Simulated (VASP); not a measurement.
Input of a VASP 6.6.1 run:

The input POSCAR:

```
W4C3
1.0
    1.4528808022      2.5164633669      0.0000000000
   -2.9057616045      0.0000000000      0.0000000000
    0.0000000000      0.0000000000     29.4472668913
W C
4 3
Direct
    0.0000000000      0.0000000000      0.2037540537
    0.0000000000      0.0000000000      0.2984603841
    0.0000000000      0.0000000000      0.3947152786
    0.0000000000      0.0000000000      0.4904000163
    0.6666666667      0.3333333333      0.2498259440
    0.6666666667      0.3333333333      0.3468565681
    0.6666666667      0.3333333333      0.4437066401
```

INCAR.step1

```
PREC = Accurate
ENCUT = 580
ISMEAR = 1
SIGMA = 0.1
LREAL = False
LASPH = True
NELM = 120
LDIPOL = True
IDIPOL = 3
DIPOL = 0.5 0.5 0.347
NBANDS = 43
GGA = PE
ALGO = Normal
EDIFF = 1E-5
LWAVE = True
LCHARG = False
GGA_COMPAT = False
NELMDL = -8
```

The input INCAR.step2:

```
PREC = Accurate
ENCUT = 580
EDIFF = 1E-6
ISMEAR = 1
SIGMA = 0.1
LREAL = False
LASPH = True
NELM = 120
ALGO = Normal
ISIF = 2
LWAVE = False
LCHARG = True
LDIPOL = True
IDIPOL = 3
DIPOL = 0.5 0.5 0.347
METAGGA = R2SCAN
LMIXTAU = True
LUSE_VDW = True
IVDW_NL = 2
BPARAM = 11.95
CPARAM = 0.0093
LELF = True
LVHAR = True
LVACPOTAV = True
NBANDS = 43
ISTART = 1
GGA_COMPAT = False
```

The input KPOINTS:

```
regular mesh
0
Gamma
  15 15 1
```

Potentials or basis: VASP PAW PBE potentials, release 64 (W_sv, C).

Launch:

```sh
$ cat potpaw_PBE.64/W_sv/POTCAR potpaw_PBE.64/C/POTCAR > POTCAR
$ cp INCAR.step1 INCAR
$ mpirun -np 1 vasp_std > vasp.out
$ cp INCAR.step2 INCAR
$ mpirun -np 1 vasp_std > vasp.out
```

Question: What does it give for the largest force?

Answer: 0.471 eV/Å.

Question: Predict the band gap on the k mesh.

Answer: Zero (bands 34 and 35 overlap by 0.57 eV).

Forces in eV/Å, atoms in the order of the input:
```
W    0.000  0.000 -0.108
W    0.000  0.000  0.025
W    0.000  0.000  0.471
W    0.000  0.000 -0.395
C    0.000  0.000 -0.022
C    0.000  0.000 -0.142
C    0.000  0.000  0.171
```

Caveat: the PAW data sets were made with another functional, which shifts forces and pressure a little; spin-orbit coupling is left out, which moves the levels of the heavy elements.

The VASP run behind this (7 atoms in its input) took 39 min on one MPI rank of Intel Xeon Platinum 8488C (Sapphire Rapids). The host was shared, so the time is rough.
